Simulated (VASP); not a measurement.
## SrTe: single point with r2SCAN

Crystal: SrTe.

```
Sr Te
1.0
     0.00000    3.72483    3.72483
     3.75538    0.00000    3.72483
     3.75538    3.72483    0.00000
Sr Te
1 1
Direct
  0.00000 0.00000 0.00000
  0.25000 0.25000 0.25000
```

This cell differs from its parent crystal: uniaxial x strain +0.8%.

- Program: VASP 6.6.1
- Task: single point
- Functional: r2SCAN
- Potentials or basis: VASP PAW PBE potentials, release 64 (Sr_sv, Te)
- Cutoff: 520 eV
- k mesh: 6 × 6 × 6
- Occupations: gaussian, width 0.01 eV
- Spin: no spin polarisation
- Dipole correction: no
- Further INCAR settings: ALGO = Normal; EDIFF = 1e-06; NBANDS = 15

| Quantity | Value |
| --- | --- |
| Pressure | -0.1 GPa |
| Band gap on the k mesh | 3.20 eV, indirect (least direct gap 3.33 eV) |

Levels at points of the mesh, in eV from the valence-band top:
```csv
k point,band 6,band 7,band 8,band 9,band 10,band 11
"(0.00, 0.00, 0.00)",-0.14,-0.13,-0.13,3.20,5.33,5.38
"(0.50, 0.00, 0.00)",-0.96,-0.05,-0.03,4.82,5.39,5.42
"(0.50, 0.50, 0.00)",-1.05,-0.02,-0.02,3.44,4.73,6.18
"(0.00, 0.50, 0.50)",-1.06,0.00,0.00,3.43,4.74,6.18
```

Wall time 110 s on 1 thread of Intel(R) Xeon(R) Platinum 8488C (Sapphire Rapids), on a shared host, peak memory 0.27 GiB.

Caveat: the cell differs from its parent crystal (uniaxial x strain +0.8%); the PAW data sets were made with another functional, which shifts forces and pressure a little; spin-orbit coupling is left out, which moves the levels of the heavy elements. A k mesh can miss the band edges.
